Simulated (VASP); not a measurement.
Here is a VASP 6.6.1 calculation.

The input INCAR:

```
PREC = Accurate
ENCUT = 450
EDIFF = 1E-7
ISMEAR = 0
SIGMA = 0.01
LREAL = False
LASPH = True
NELM = 120
ALGO = Normal
ISIF = 2
LWAVE = False
LCHARG = False
GGA = PS
IBRION = 2
NSW = 60
EDIFFG = -0.002
GGA_COMPAT = False
NELMIN = 4
```

File KPOINTS:

```
regular mesh
0
Gamma
  8 8 8
```

File POSCAR:

```
SnTe
1.0
    0.0000000000      3.1128795069      3.1466517696
    3.1128795069      0.0000000000      3.1466517696
    3.1128795069      3.1128795069      0.0000000000
Sn Te
1 1
Direct
    0.0000000000      0.0000000000      0.0000000000
    0.5000000000      0.5000000000      0.5000000000
```

Potentials or basis: VASP PAW PBE potentials, release 64 (Sn_d, Te).

Launch:

```sh
$ cat potpaw_PBE.64/Sn_d/POTCAR potpaw_PBE.64/Te/POTCAR > POTCAR
$ mpirun -np 1 vasp_std > vasp.out
```

(1) What does it give for the band gap on the k mesh?

Answers

(1) 0.23 eV.

Caveat: the cell differs from its parent crystal (strained cell); semilocal functionals underestimate gaps, and a narrow one can read as zero; spin-orbit coupling is left out, which moves the levels of the heavy elements.

Timing: the PBEsol relaxation behind this (2 atoms in its input) took 34 s on one MPI rank of virtual AMD Turin. The host was shared, so the time is rough.
